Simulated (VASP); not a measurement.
# Ti (P6_3/mmc) in VASP: single point with PBE

Aim: the single point of Ti with PBE.

Program: VASP 6.6.1. These are calculated values, not measurements. Logs are shortened: lines on timing, memory, paths and dates and some standing lists are left out, and cuts for length are marked.

## Step 1: The cell of the first run

The structure is hexagonal, space group P6_3/mmc (No. 194). The conventional cell has a = 2.906 Å, b = 2.906 Å, c = 4.667 Å, α = 90.00°, β = 90.00°, γ = 120.00°. Within 3.8 Å of Ti (site symmetry -6m2) lie 12 Ti at 2.87 to 2.91 Å.

## Step 2: Single point, PBE

Contents of INCAR:

```
  ALGO = Normal
  EDIFF = 1E-6
  ENCUT = 500
  GGA = PE
  GGA_COMPAT = F
  ISIF = 2
  ISMEAR = -1
  LASPH = T
  LCHARG = F
  LREAL = F
  LWAVE = F
  NBANDS = 19
  NELM = 120
  PREC = Accurate
  SIGMA = 0.1
```

Contents of KPOINTS:

```
k-points
0
Gamma
  12 12 7
```

Contents of POSCAR:

```
Ti
1.0
    2.9064016300      0.0000000000      0.0000000000
   -1.4532008200      2.5170176500      0.0000000000
    0.0000000000      0.0000000000      4.6667000000
Ti
2
Direct
    0.3333333300      0.6666666700      0.2500000000
    0.6666666700      0.3333333300      0.7500000000
```

Potentials or basis: VASP PAW PBE potentials, release 64 (Ti_sv).

Started as:

```
> cat potpaw_PBE.64/Ti_sv/POTCAR > POTCAR
> mpirun -np 1 vasp_std > vasp.out
```

OUTCAR:

```text
EDIFF = 1E-6
   ENCUT = 500
   GGA = PE
   ISIF = 2
   ISMEAR = -1
   LASPH = T
   LREAL = F
   NELM = 120
   PREC = Accurate

 ion  position               nearest neighbor table
   1  0.333  0.667  0.250-   2 2.87   2 2.87   2 2.87   2 2.87   2 2.87   2 2.87
   2  0.667  0.333  0.750-   1 2.87   1 2.87   1 2.87   1 2.87   1 2.87   1 2.87

  LATTYP: Found a hexagonal cell.
 ALAT       =     2.9064016300
 C/A-ratio  =     1.6056624631

  Lattice vectors:

 A1 = (   2.9064016300,   0.0000000000,   0.0000000000)
 A2 = (  -1.4532008200,   2.5170176500,   0.0000000000)
 A3 = (   0.0000000000,   0.0000000000,   4.6667000000)

Analysis of symmetry for initial positions (statically):
=====================================================================
 Subroutine PRICEL returns:
 Original cell was already a primitive cell.

 Routine SETGRP: Setting up the symmetry group for a
 hexagonal supercell.

 Subroutine GETGRP returns: Found 24 space group operations
 (whereof 12 operations were pure point group operations)
 out of a pool of 24 trial point group operations.

The static configuration has the point symmetry D_3d.
 The point group associated with its full space group is D_6h.

Analysis of symmetry for dynamics (positions and initial velocities):
=====================================================================
 Subroutine PRICEL returns:
 Original cell was already a primitive cell.

 Routine SETGRP: Setting up the symmetry group for a
 hexagonal supercell.

 Subroutine GETGRP returns: Found 24 space group operations
 (whereof 12 operations were pure point group operations)
 out of a pool of 24 trial point group operations.

The dynamic configuration has the point symmetry D_3d.
 The point group associated with its full space group is D_6h.

 Subroutine INISYM returns: Found 24 space group operations
 (whereof 12 operations are pure point group operations),
 and found     1 'primitive' translations

----------------------------------------------------------------------------------------

                                     Primitive cell

  volume of cell :      34.1391

  direct lattice vectors                    reciprocal lattice vectors
     2.906401630  0.000000000  0.000000000     0.344068070  0.198647793  0.000000000
    -1.453200820  2.517017650  0.000000000     0.000000000  0.397295585  0.000000000
     0.000000000  0.000000000  4.666700000     0.000000000  0.000000000  0.214284184

  length of vectors
     2.906401630  2.906401637  4.666700000     0.397295586  0.397295585  0.214284184

  position of ions in fractional coordinates (direct lattice)
     0.333333330  0.666666670  0.250000000
     0.666666670  0.333333330  0.750000000

  ion indices of the primitive-cell ions
   primitive index   ion index
                 1           1
                 2           2

----------------------------------------------------------------------------------------

 KPOINTS: k-points

Automatic generation of k-mesh.
 Grid dimensions read from file:
 generate k-points for:   12   12    7

 Generating k-lattice:

  Cartesian coordinates                     Fractional coordinates (reciprocal lattice)
     0.028672339  0.016553983  0.000000000     0.083333333  0.000000000  0.000000000
     0.000000000  0.033107965  0.000000000     0.000000000  0.083333333  0.000000000
     0.000000000  0.000000000  0.030612026     0.000000000  0.000000000  0.142857143

  Length of vectors
     0.033107966  0.033107965  0.030612026

  Shift w.r.t. Gamma in fractional coordinates (k-lattice)
     0.000000000  0.000000000  0.000000000

 Subroutine IBZKPT returns following result:
 ===========================================

 Found     76 irreducible k-points:

 Following reciprocal coordinates:
            Coordinates               Weight
  0.000000  0.000000  0.000000      1.000000
  0.083333 -0.000000  0.000000      6.000000
  0.166667 -0.000000  0.000000      6.000000
  0.250000 -0.000000  0.000000      6.000000
  0.333333 -0.000000  0.000000      6.000000
  0.416667 -0.000000  0.000000      6.000000
[... 16 lines left out ...]
  0.250000 -0.000000  0.142857     12.000000
  0.333333 -0.000000  0.142857     12.000000
 [... further k-points ...]
   k-points           NKPTS =     76   k-points in BZ     NKDIM =     76   number of bands    NBANDS=     19
   number of dos      NEDOS =    301   number of ions     NIONS =      2
   total plane-waves  NPLWV =  20736
   dimension x,y,z NGX =    24 NGY =   24 NGZ =   36
   dimension x,y,z NGXF=    48 NGYF=   48 NGZF=   72
   ions per type =               2
   NGX,Y,Z   is equivalent  to a cutoff of  13.73, 13.73, 12.82 a.u.
   NGXF,Y,Z  is equivalent  to a cutoff of  27.46, 27.46, 25.65 a.u.
 SYSTEM =  unknown system
   PREC   = accura    normal or accurate (medium, high low for compatibility)
   ISTART =      0    job   : 0-new  1-cont  2-samecut
   ICHARG =      2    charge: 1-file 2-atom 10-const
   ISPIN  =      1    spin polarized calculation?
   LNONCOLLINEAR =      F non collinear calculations
   LSORBIT =      F    spin-orbit coupling
   LASPH  =      T    aspherical Exc in radial PAW
   ENCUT  =  500.0 eV  36.75 Ry    6.06 a.u.   5.30  5.30  8.51*2*pi/ulx,y,z
   NELM   =    120;   NELMIN=  2; NELMDL= -5     # of ELM steps
   EDIFF  = 0.1E-05   stopping-criterion for ELM
   LREAL  =      F    real-space projection
   EDIFFG = 0.1E-04   stopping-criterion for IOM
   NSW    =      0    number of steps for IOM
   IBRION =     -1    ionic relax: 0-MD 1-quasi-New 2-CG
   NFREE  =      0    steps in history (QN), initial steepest desc. (CG)
   ISIF   =      2    stress and relaxation
   ISYM   =      2    0-nonsym 1-usesym 2-fastsym
   POTIM  = 0.5000    time-step for ionic-motion
   TEBEG  =    0.0;   TEEND  =   0.0 temperature during run
   PSTRESS=    0.0 pullay stress
   NELECT =      24.0000    total number of electrons
   NUPDOWN=      -1.0000    fix difference up-down
   EMIN   =  10.00;   EMAX   =-10.00  energy-range for DOS
   EFERMI =   0.00;   METHOD = LEGACY
   ISMEAR =    -1;   SIGMA  =   0.10  broadening in eV -4-tet -1-fermi 0-gaus
   EFERMI_NEDOS =   21; number of points for ismear=-14 and -15
   IALGO  =     38    algorithm
   IMIX   =      4    mixing-type and parameters
     AMIX     =   0.40;   BMIX     =  1.00
     AMIX_MAG =   1.60;   BMIX_MAG =  1.00
  volume/ion in A,a.u.               =      17.07       115.19
  Fermi-wavevector in a.u.,A,eV,Ry     =   1.455665  2.750807 28.830193  2.118959
  Thomas-Fermi vector in A             =   2.572673
   LORBIT       =      0    0 simple, 1 ext, 2 COOP (PROOUT), +10 PAW based schemes
   GGA     = PE    functional components
   LHFCALC =     F    Hartree Fock is set to
   AEXX    =    0.0000 exact exchange contribution
   IVDW    =     0    specifies the selected vdW correction
   LEPSILON=     F    determine dielectric tensor
   LRPA    =     F    only Hartree local field effects (RPA)
 non-spin polarized calculation
  energy-cutoff  :      500.00
  volume of cell :       34.14
 maximum number of plane-waves:       885
 NGX is ok and might be reduce to    24

 number of electron      23.9999996 magnetization

 Free energy of the ion-electron system (eV)
  ---------------------------------------------------
  ext. energy  EPLUGINS =         0.00000000
  ---------------------------------------------------
  free energy    TOTEN  =       -15.70224341 eV

  energy without entropy =      -15.62586045  energy(sigma->0) =      -15.66405193

 E-fermi :   8.4966     XC(G=0): -11.5790

 val. band max:        8.4921160224   @ k =   0.3333   0.3333   0.2857
 cond. band min:       8.4973803391   @ k =   0.3333   0.2500   0.2857
 fundamental gap:      0.0052643168
 Fermi energy:         8.4966485570

 k-point     1 :       0.0000    0.0000    0.0000
  band No.  band energies     occupation
      1     -48.2989      2.00000
      2     -48.1595      2.00000
      3     -24.8906      2.00000
      4     -24.2217      2.00000
      5     -24.2217      2.00000
      6     -24.1616      2.00000
[... 11 lines left out ...]
     18      10.2515      0.00000
     19      11.7531      0.00000

 k-point     2 :       0.0833   -0.0000    0.0000
  band No.  band energies     occupation
      1     -48.2914      2.00000
      2     -48.1563      2.00000
      3     -24.8745      2.00000
      4     -24.2561      2.00000
      5     -24.2329      2.00000
      6     -24.1679      2.00000
[... 11 lines left out ...]
     18      10.1414      0.00000
     19      11.8094      0.00000

 k-point     3 :       0.1667   -0.0000    0.0000
  band No.  band energies     occupation
      1     -48.2706      2.00000
      2     -48.1477      2.00000
      3     -24.8287      2.00000
      4     -24.3508      2.00000
      5     -24.2624      2.00000
      6     -24.2542      2.00000
[... 11 lines left out ...]
     18      10.2998      0.00000
     19      11.9255      0.00000

 k-point     4 :       0.2500   -0.0000    0.0000
  band No.  band energies     occupation
      1     -48.2409      2.00000
      2     -48.1371      2.00000
      3     -24.7598      2.00000
      4     -24.4812      2.00000
      5     -24.3801      2.00000
      6     -24.3012      2.00000
[... 11 lines left out ...]
     18      10.8350      0.00000
     19      12.0316      0.00000

 k-point     5 :       0.3333   -0.0000    0.0000
  band No.  band energies     occupation
      1     -48.2088      2.00000
      2     -48.1287      2.00000
      3     -24.6791      2.00000
      4     -24.6124      2.00000
      5     -24.5015      2.00000
      6     -24.3386      2.00000
[... 11 lines left out ...]
     18      11.4371      0.00000
     19      12.1023      0.00000
[... 334 lines left out ...]
      2     -48.1630      2.00000
      3     -24.8417      2.00000
      4     -24.2505      2.00000
      5     -24.2277      2.00000
      6     -24.2157      2.00000
[... 11 lines left out ...]
     18      10.3582      0.00000
     19      11.8023      0.00000

 k-point    22 :       0.1667   -0.0000    0.1429
  band No.  band energies     occupation
      1     -48.2646      2.00000
      2     -48.1538      2.00000
      3     -24.8024      2.00000
      4     -24.3428      2.00000
      5     -24.2884      2.00000
      6     -24.2565      2.00000
[... 11 lines left out ...]
     18      10.3548      0.00000
     19      11.8949      0.00000

 k-point    23 :       0.2500   -0.0000    0.1429
  band No.  band energies     occupation
      1     -48.2358      2.00000
      2     -48.1423      2.00000
      3     -24.7481      2.00000
      4     -24.4662      2.00000
      5     -24.4055      2.00000
      6     -24.2944      2.00000
[... 11 lines left out ...]
     18      10.7857      0.00000
     19      11.9783      0.00000

 k-point    24 :       0.3333   -0.0000    0.1429
  band No.  band energies     occupation
      1     -48.2049      2.00000
      2     -48.1327      2.00000
      3     -24.7117      2.00000
      4     -24.5689      2.00000
      5     -24.5157      2.00000
      6     -24.3310      2.00000
[... 11 lines left out ...]
     18      11.3412      0.00000
     19      12.0421      0.00000

 [... further k-points ...]

------------------------ aborting loop because EDIFF is reached ----------------------------------------

  FORCE on cell =-STRESS in cart. coord.  units (eV):
  Direction    XX          YY          ZZ          XY          YZ          ZX
  --------------------------------------------------------------------------------------
  -------------------------------------------------------------------------------------
  Total        0.5337772      0.5337772      0.2062931     -0.0000000      0.0000000      0.0000000
  in kB       25.0506403     25.0506403      9.6815191     -0.0000000      0.0000000      0.0000000
  external PRESSURE =      19.9275999 kB  Pullay stress =       0.0000000 kB

 VOLUME and BASIS-vectors are now :
 -----------------------------------------------------------------------------
  energy-cutoff  :      500.00
  volume of cell :       34.14
      direct lattice vectors                 reciprocal lattice vectors
     2.906401630  0.000000000  0.000000000     0.344068070  0.198647793  0.000000000
    -1.453200820  2.517017650  0.000000000     0.000000000  0.397295585  0.000000000
     0.000000000  0.000000000  4.666700000     0.000000000  0.000000000  0.214284184

 POSITION                                       TOTAL-FORCE (eV/Angst)
 -----------------------------------------------------------------------------------
     -0.00000      1.67801      1.16667        -0.000000      0.000000      0.000000
      1.45320      0.83901      3.50002         0.000000      0.000000      0.000000
 -----------------------------------------------------------------------------------
    total drift:                               -0.000009      0.000005     -0.000000

  FREE ENERGIE OF THE ION-ELECTRON SYSTEM (eV)
  ---------------------------------------------------
  free  energy   TOTEN  =       -15.7022434105 eV

  energy  without entropy=      -15.6258604467  energy(sigma->0) =      -15.66405193
```

Run time: 40 s. Hardware: 1 thread of Intel Xeon 8481C, shared host; peak memory 0.17 GiB.

What came out:

```yaml
Free_energy: -15.7022 eV
Pressure: 2.0 GPa
Band_gap_on_the_k_mesh: zero (bands 12 and 13 overlap by 1.09 eV)
```

Stress tensor (GPa, compression positive):
```
2.51 0.00 0.00
0.00 2.51 0.00
0.00 0.00 0.97
```

Levels at points of the mesh, in eV from the Fermi level:
```tsv
k point	band 10	band 11	band 12	band 13	band 14	band 15
(0.00, 0.00, 0.00)	-2.71	0.72	0.83	0.83	0.85	1.31
(0.50, 0.00, 0.00)	-2.18	-1.88	-0.53	0.58	0.62	1.18
```
